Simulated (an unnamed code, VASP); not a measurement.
Two plane-wave programs on Fe

Contents of INCAR:

```
SYSTEM = Fe
PREC = Accurate
ENCUT = 690
EDIFF = 1E-6
ISMEAR = -1
SIGMA = 0.1
LREAL = .False.
LASPH = .True.
NELM = 120
ALGO = Normal
ISIF = 2
LWAVE = .False.
LCHARG = .False.
GGA = PE
NBANDS = 23
GGA_COMPAT = .False.
```

Contents of KPOINTS:

```
regular mesh
0
Gamma
  13 13 13
  0 0 0
```

File POSCAR:

```
Fe
1.0
    0.0000000000      2.4698793835      2.4698793835
    2.4698793835      0.0000000000      2.4698793835
    2.4698793835      2.4698793835      0.0000000000
Fe
2
Direct
    0.1250000000      0.1250000000      0.1250000000
    0.8750000000      0.8750000000      0.8750000000
```

Input for the unnamed code:

```yaml
crystal:
  lattice:
    - [0.0, 2.4698793835, 2.4698793835]
    - [2.4698793835, 0.0, 2.4698793835]
    - [2.4698793835, 2.4698793835, 0.0]
  atoms:
    - { symbol: Fe, position: [0.125, 0.125, 0.125] }
    - { symbol: Fe, position: [0.875, 0.875, 0.875] }
hamiltonian:
  xc: pbe
  pseudopotentials:
    kind: paw
    paw:
      Fe: "pseudopotentials/Fe.paw"
basis:
  ecutwfc: 420
  fft_grid_basis: typed
kpoints:
  mp_grid: { grid: [13, 13, 13], shift: [0, 0, 0] }
magnetization:
  spin_polarized: false
scf:
  occupations: { method: fermi_dirac, width: 0.1 }
  lower_state_search: "off"
output:
  stress: true
```

Alike in both runs: task single point; functional PBE; k mesh 13 × 13 × 13; occupations fermi-dirac, width 0.1 eV; no spin polarisation.

```csv
,VASP,unnamed code
version,VASP 6.6.1,unnamed code
potentials or method,"VASP PAW PBE potentials, release 64 (Fe_sv)","plane waves (420 eV) with PAW, scalar-relativistic"
plane-wave cutoff (eV),690,420
valence electrons in the cell,32,32
```

VASP gave:

| Property | Result |
| --- | --- |
| pressure (GPa) | -6.7 |

Q: What did the unnamed code give for the same quantities?

A: Pressure (GPa): -5.5.

With one functional, cell and mesh, what is left measures potentials, basis and numerics.

Run times:

|  | unnamed code | VASP |
| --- | --- | --- |
| wall time | 3.9 s | not given |
| run on | 1 thread | 1 core |
| processor | Intel Xeon Platinum 8259CL (Skylake/Cascade Lake) | Intel Xeon 6975P-C (Granite Rapids) |
| launch command | `dft run input.yaml --threads 1 --pin off --max-ram 3584MiB --backend cpu --events-out ev --progress --plain --runs-dir out` | `mpirun -np 1 vasp_std > vasp.out` |

Each time is that of a single run on a host shared with other jobs, which can slow it. A run may also have computed things that aren't shown. The unnamed code was a development build. These times show the scale of the cost.
